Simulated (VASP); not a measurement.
Wanted: the native input for a VASP 6.6.1 run.

```yaml
Task: single point
Functional: PBE
Potentials_or_basis: VASP PAW PBE potentials, release 64 (Cs_sv, B)
Cutoff: 500 eV
k_mesh: 6 × 6 × 6
Occupations: gaussian, width 0.1 eV
Spin: no spin polarisation
Dipole_correction: no
Further_INCAR_settings: ALGO = Normal; EDIFF = 1e-06; NBANDS = 13
```

The structure of CsB lies in POSCAR:

```
CsB
1.0
    3.9878473333      0.0000000000      0.0000000000
    0.0000000000      3.9878473333      0.0000000000
    0.0000000000      0.0000000000      3.9878473333
Cs B
1 1
Direct
    0.5000000000      0.5000000000      0.5000000000
    0.0000000000      0.0000000000      0.0000000000
```

The cell was generated, and may not be a known phase.

One way to write it, as run:

INCAR

```
PREC = Accurate ; ENCUT = 500
EDIFF = 1E-6 ; ISMEAR = 0
SIGMA = 0.1 ; LREAL = False
LASPH = True ; NELM = 120
ALGO = Normal ; ISIF = 2
LWAVE = False ; LCHARG = False
GGA = PE ; NBANDS = 13
GGA_COMPAT = False
```

KPOINTS

```
Automatic mesh
0
Gamma
  6 6 6
```

Potentials or basis: VASP PAW PBE potentials, release 64 (Cs_sv, B).

Launch:

```sh
$ cat potpaw_PBE.64/Cs_sv/POTCAR potpaw_PBE.64/B/POTCAR > POTCAR
$ mpirun -np 1 vasp_std > vasp.out
```

It gave:

* Pressure: 0.4 GPa
* Band gap on the k mesh: zero (bands 6 and 7 overlap by 2.68 eV)

Caveat: spin-orbit coupling is left out, which moves the levels of the heavy elements.

Run time: 12 s on 1 thread of Intel(R) Xeon(R) Processor (Emerald Rapids), on a shared host, peak memory 0.17 GiB.
